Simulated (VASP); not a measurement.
TiTe2: single point with PBE

The system is TiTe2.

```
Ti Te
1.0
     3.79083    0.00000    0.00000
    -1.89542    3.28296    0.00000
     0.00000    0.00000    6.55416
Ti Te
1 2
Direct
  0.00000 0.00000 0.00000
  0.33333 0.66667 0.25782
  0.66667 0.33333 0.74218
```

| Item | Value |
| --- | --- |
| Program | VASP 6.6.1 |
| Task | single point |
| Functional | PBE |
| Potentials or basis | VASP PAW PBE potentials, release 64 (Ti_sv, Te) |
| Cutoff | 500 eV |
| k mesh | 6 × 6 × 4 |
| Occupations | fermi-dirac, width 0.02 eV |
| Spin | no spin polarisation |
| Dipole correction | no |
| Further INCAR settings | ALGO = Normal; EDIFF = 1e-06; NBANDS = 19; ISYM = 0 |

```yaml
Pressure: 0.7 GPa
Largest_force: 0.128 eV/Å
Band_gap_on_the_k_mesh: zero (bands 12 and 13 overlap by 0.62 eV)
```

Forces on the atoms (eV/Å):
```
Ti   0.000  0.000  0.000
Te   0.000  0.000  0.128
Te   0.000  0.000 -0.128
```

Stress tensor (GPa, compression positive):
```
0.48 0.00 0.00
0.00 0.48 0.00
0.00 0.00 1.14
```

Levels at points of the mesh, in eV from the Fermi level:
```csv
k point,band 8,band 9,band 10,band 11,band 12,band 13,band 14,band 15,band 16,band 17
"(0.00, 0.00, 0.00)",-1.73,-1.73,0.38,0.38,0.38,0.47,1.01,1.01,3.11,3.11
"(0.50, 0.00, 0.00)",-3.68,-2.64,-2.39,-1.80,-1.13,0.04,1.12,1.44,2.44,3.33
"(0.00, 0.50, 0.00)",-3.68,-2.64,-2.39,-1.80,-1.13,0.04,1.12,1.44,2.44,3.33
"(0.50, 0.50, 0.00)",-3.68,-2.64,-2.39,-1.80,-1.13,0.04,1.12,1.44,2.44,3.33
"(0.00, 0.00, 0.50)",-2.53,-1.67,-1.67,0.37,0.37,0.74,0.74,1.02,3.48,3.48
"(0.50, 0.00, 0.50)",-4.45,-2.39,-2.03,-1.04,-0.69,-0.24,1.12,1.42,2.67,3.47
"(0.00, 0.50, 0.50)",-4.45,-2.39,-2.03,-1.04,-0.69,-0.24,1.12,1.42,2.67,3.47
"(0.50, 0.50, 0.50)",-4.45,-2.39,-2.03,-1.04,-0.69,-0.24,1.12,1.42,2.67,3.47
```

Wall time 87 s on 1 thread of Intel(R) Xeon(R) Processor (Emerald Rapids) (shared host), peak memory 0.26 GiB.

Caveat: spin-orbit coupling is left out, which moves the levels of the heavy elements; this functional lacks dispersion, which binds layers or chains, so the pressure and a relaxed spacing across them are unreliable.
